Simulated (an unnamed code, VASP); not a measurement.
**SiO2 in VASP and in the unnamed code**

INCAR

```
SYSTEM = SiO2
ALGO = Normal
EDIFF = 1E-6
ENCUT = 520
ISIF = 2
ISMEAR = 0
LASPH = .True.
LCHARG = .False.
LREAL = .False.
LWAVE = .False.
NBANDS = 25
NELM = 60
PREC = Accurate
SIGMA = 0.05
```

File KPOINTS:

```
k-points
0
Gamma
  6 6 8
  0 0 0
```

The input POSCAR:

```
SiO2
1.0
    4.2798000000      0.0000000000      0.0000000000
    0.0000000000      4.2798000000      0.0000000000
    0.0000000000      0.0000000000      2.4697000000
Si O
2 4
Direct
    0.5000000000      0.5000000000      0.5000000000
    0.0000000000      0.0000000000      0.0000000000
    0.6944252994      0.6944252994      0.0000000000
    0.1944252994      0.8055747006      0.5000000000
    0.3055747006      0.3055747006      0.0000000000
    0.8055747006      0.1944252994      0.5000000000
```

Input for the unnamed code:

```yaml
crystal:
  lattice:
    - [4.2798, 0.0, 0.0]
    - [0.0, 4.2798, 0.0]
    - [0.0, 0.0, 2.4697]
  atoms:
    - { symbol: Si, position: [0.5, 0.5, 0.5] }
    - { symbol: Si, position: [0.0, 0.0, 0.0] }
    - { symbol: O, position: [0.6944252994, 0.6944252994, 0.0] }
    - { symbol: O, position: [0.1944252994, 0.8055747006, 0.5] }
    - { symbol: O, position: [0.3055747006, 0.3055747006, 0.0] }
    - { symbol: O, position: [0.8055747006, 0.1944252994, 0.5] }
basis:
  ecutwfc: 520.0
kpoints:
  mp_grid: { grid: [6, 6, 8] }
hamiltonian:
  xc: lda
  pseudopotentials: { kind: paw, paw: { folder: soft_1 } }
scf:
  occupations: { method: gaussian, width: 0.05 }
output:
  forces: true
  stress: true
  eigenvalues: true
  write_density: true
  write_potential: true
  elf: true
  volumetric_format: npy
```

Alike in both runs: task single point; functional LDA; k mesh 6 × 6 × 8; occupations gaussian, width 0.05 eV; no spin polarisation.

|  | VASP | unnamed code |
| --- | --- | --- |
| version | VASP 6.6.1 | unnamed code |
| potentials or method | VASP PAW LDA potentials, release 64 (Si, O), cutoff 520 eV | scalar-relativistic, plane waves, PAW |
| valence electrons in the cell | 32 | 32 |

```tsv
	VASP	unnamed code	unnamed code less VASP
gap on the k mesh at the Fermi level (eV)	6.24	6.26	+0.012
least direct gap on the mesh (eV)	6.24	6.26	+0.012
pressure (GPa)	14.1	12.9	-1.24
traceless stress, the component that is largest in VASP (GPa)	41.32	40.23	-1.093
rms of the force components (eV/Å)	0.181	0.220	+0.0388
```

LDA's correlation is that of Perdew and Zunger in VASP and of Perdew and Wang (1992) in the unnamed code. Atom by atom the forces differ by 0.039 eV/Å (rms over components).

How long it took:

|  | VASP | unnamed code |
| --- | --- | --- |
| wall time | not given | 4.7 s |
| run on | 1 core | 2 threads |
| processor | AMD EPYC 7R13 | Arm Neoverse N1 |
| launch command | `mpirun -np 1 vasp_std > vasp.out` | `dft run input.yaml --threads 2 --pin off --max-ram 4096MiB --backend cpu --events-out ev --progress --plain --runs-dir out` |

Each run was timed once on a shared host, so it is rough. A time includes anything else that the run computed. The unnamed code was a development build.
